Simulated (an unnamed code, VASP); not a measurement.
# TaN: VASP beside the unnamed code

INCAR

```
SYSTEM = TaN
PREC = Accurate ; ENCUT = 700
EDIFF = 1E-6 ; ISMEAR = 0
SIGMA = 0.15 ; LREAL = .False.
LASPH = .True. ; NELM = 120
ALGO = Normal ; ISIF = 2
LWAVE = .False. ; LCHARG = .False.
GGA = PS ; NBANDS = 26
GGA_COMPAT = .False.
```

Contents of KPOINTS:

```
regular mesh
0
Gamma
  14 14 10
  0 0 0
```

POSCAR

```
TaN
1.0
    0.0000000000     -2.1874436362     -2.1874436362
    0.0000000000      2.1874436362     -2.1874436362
    4.3748872723      0.0000000000      0.0000000000
Ta N
2 2
Direct
    0.5118583951      0.4881416049      0.0000000000
   -0.0118583951      0.0118583951      0.5000000000
    0.4869710929      0.5130289071      0.5000000000
    0.0130289071     -0.0130289071      0.0000000000
```

Input for the unnamed code:

```yaml
crystal:
  lattice:
    - [0.0, -2.1874436362, -2.1874436362]
    - [0.0, 2.1874436362, -2.1874436362]
    - [4.3748872723, 0.0, 0.0]
  atoms:
    - { symbol: Ta, position: [0.5118583951, 0.4881416049, 0.0] }
    - { symbol: Ta, position: [-0.0118583951, 0.0118583951, 0.5] }
    - { symbol: "N", position: [0.4869710929, 0.5130289071, 0.5] }
    - { symbol: "N", position: [0.0130289071, -0.0130289071, 0.0] }
basis:
  ecutwfc: 520.0
kpoints:
  mp_grid: { grid: [14, 14, 10] }
hamiltonian:
  xc: pbesol
  pseudopotentials: { kind: paw, paw: { folder: soft_1 } }
scf:
  occupations: { method: gaussian, width: 0.15 }
output:
  forces: true
  stress: true
  eigenvalues: true
```

Change from the starting cell: mode 1 frozen in at +0.000 Å and mode 2 at -0.057 Å (largest displacements).

Alike in both runs: task single point; functional PBEsol; k mesh 14 × 14 × 10; occupations gaussian, width 0.15 eV; no spin polarisation.

```csv
,VASP,unnamed code
version,VASP 6.6.1,unnamed code
potentials or method,"VASP PAW PBE potentials, release 64 (Ta_sv_GW, N)","scalar-relativistic, plane waves, PAW"
plane-wave cutoff (eV),700,520
valence electrons in the cell,36,36
```

```tsv
	VASP	unnamed code	unnamed code less VASP
gap on the k mesh at the Fermi level (eV)	none	none	-
pressure (GPa)	0.2	0.0	-0.25
traceless stress, the component that is largest in VASP (GPa)	2.78	2.76	-0.013
rms of the force components (eV/Å)	0.103	0.101	-0.0018
```

VASP's potentials were made for PBE, not for PBEsol, and the unnamed code warns of the same on its side. Atom by atom the forces differ by 0.002 eV/Å (rms over components). A gap of «none» marks a metal or a gap that the smearing closes.

Neither program's run includes spin-orbit coupling.

Run times:

|  | VASP | unnamed code |
| --- | --- | --- |
| wall time | not given | 29 s |
| run on | 1 core | 2 threads |
| processor | Intel Xeon Platinum 8488C (Sapphire Rapids) | Intel Xeon at 2.5 GHz (Skylake/Cascade Lake) |
| launch command | `mpirun -np 1 vasp_std > vasp.out` | `dft run input.yaml --threads 2 --pin off --max-ram 4096MiB --backend cpu --events-out ev --progress --plain --runs-dir out` |

Each time is that of a single run on a shared host, so it is rough. A time includes anything else that the run computed. The unnamed code was a development build. These times show the scale of the cost.
